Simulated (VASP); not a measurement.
Wanted: the native input for a VASP 6.6.1 run.

```yaml
Task: single point
Functional: PBE
Potentials_or_basis: VASP PAW PBE potentials, release 64 (Ag, Pb_d)
Cutoff: 520 eV
k_mesh: 4 × 4 × 4, shifted
Occupations: fermi-dirac, width 0.1 eV
Spin: no spin polarisation
Dipole_correction: no
Further_INCAR_settings: ALGO = Fast; EDIFF = 1e-06; NBANDS = 48
```

The structure of AgPb2 lies in POSCAR:

```
AgPb2
1.0
   -0.0010691300     -0.0007951700      5.8826318400
    3.6057008500     -3.6057572300      2.9411482800
    3.6060341500      3.6050213900     -2.9424587300
Ag Pb
2 4
Direct
    0.2507020000      0.9867130000      0.9926780000
    0.7675480000      0.0062270000      0.0102590000
    0.6560370000      0.5068750000      0.8065730000
    0.1509140000      0.1928430000      0.5115380000
    0.3474510000      0.4984710000      0.1855550000
    0.8612630000      0.7978380000      0.5132180000
```

These files were run (other wordings do the same):

INCAR

```
SYSTEM = AgPb2
ALGO = Fast
EDIFF = 1E-6
ENCUT = 520
GGA = PE
ISIF = 2
ISMEAR = -1
LASPH = .True.
LCHARG = .False.
LREAL = .False.
LWAVE = .False.
NBANDS = 48
NELM = 100
PREC = Accurate
SIGMA = 0.1
```

KPOINTS

```
Automatic mesh
0
Gamma
  4 4 4
  0 0.5 0.5
```

Potentials or basis: VASP PAW PBE potentials, release 64 (Ag, Pb_d).

The run is started by

```bash
$ cat potpaw_PBE.64/Ag/POTCAR potpaw_PBE.64/Pb_d/POTCAR > POTCAR
$ mpirun -np 1 vasp_std > vasp.out
```

It gave:

```yaml
Pressure: 3.6 GPa
Largest_force: 0.563 eV/Å
Band_gap_on_the_k_mesh: zero (bands 39 and 40 overlap by 1.60 eV)
```

Caveat: the cell stands under pressure; spin-orbit coupling is left out, which moves the levels of the heavy elements.

Run time: 5.6 min on 1 thread of Intel(R) Xeon(R) Platinum 8259CL CPU @ 2.50GHz (Skylake/Cascade Lake), on a shared host, peak memory 0.43 GiB.
